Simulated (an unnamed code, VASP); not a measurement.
Sb5S2: VASP beside the unnamed code

```
Sb S
1.0
     5.36707   -4.24045    0.00000
     5.36707    4.24045    0.00000
    -2.40903    0.00000    4.73527
Sb S
5 2
Cartesian
  0.0000 0.0000 0.0000
  4.5291 -2.2249 3.5939
  3.7961 -2.2249 1.1414
  3.7961 2.2249 1.1414
  4.5291 2.2249 3.5939
  1.8723 0.0000 3.0372
  6.4528 0.0000 1.6981
```

Change from the starting cell: species swapped into the Rb2Te5 type (C2/m, No. 12).

Alike in both runs: task relaxation of cell and atoms; functional PBE; k mesh 3 × 3 × 4; occupations gaussian, width 0.2 eV; no spin polarisation.

|  | VASP | unnamed code |
| --- | --- | --- |
| version | VASP 6.6.1 | unnamed code |
| potentials or method | VASP PAW PBE potentials, release 64 (Sb, S) | scalar-relativistic, plane waves, PAW |
| plane-wave cutoff (eV) | 600 | 420 |
| valence electrons in the cell | 37 | 87 |

VASP gave:

```
gap on the k mesh at the Fermi level, each at its own relaxed structure (eV)  : none
relaxed volume (Å³/atom)                                                      : 29.57
relaxed length of the cell vector where the two differ most in proportion (Å) : 7.530
```

Estimate the unnamed code's values.

gap on the k mesh at the Fermi level, each at its own relaxed structure (eV): none; relaxed volume (Å³/atom): 29.53; relaxed length of the cell vector where the two differ most in proportion (Å): 5.055.

A gap of «none» marks a metal or a gap that the smearing closes. One of these differences is far larger than is usual between the two programs; its cause wasn't traced. VASP's potentials hold 37 valence electrons a cell and the unnamed code's 87, so a difference there can come from the potentials and not from the codes.

Spin-orbit coupling is off throughout.

Time and hardware:

|  | VASP | unnamed code |
| --- | --- | --- |
| wall time | not given | 105 s |
| run on | 1 core | 1 thread |
| processor | Intel Xeon Platinum 8259CL (Skylake/Cascade Lake) | Arm Neoverse V1 |
| launch command | `mpirun -np 1 vasp_std > vasp.out` | `dft run input.yaml --threads 1 --pin off --max-ram 2560MiB --backend cpu --events-out ev --progress --plain --runs-dir out` |

Each time is that of a single run on a host shared with other jobs, which can slow it. The unnamed code's time covers its whole relaxation, of 10 steps. The unnamed code was a development build.
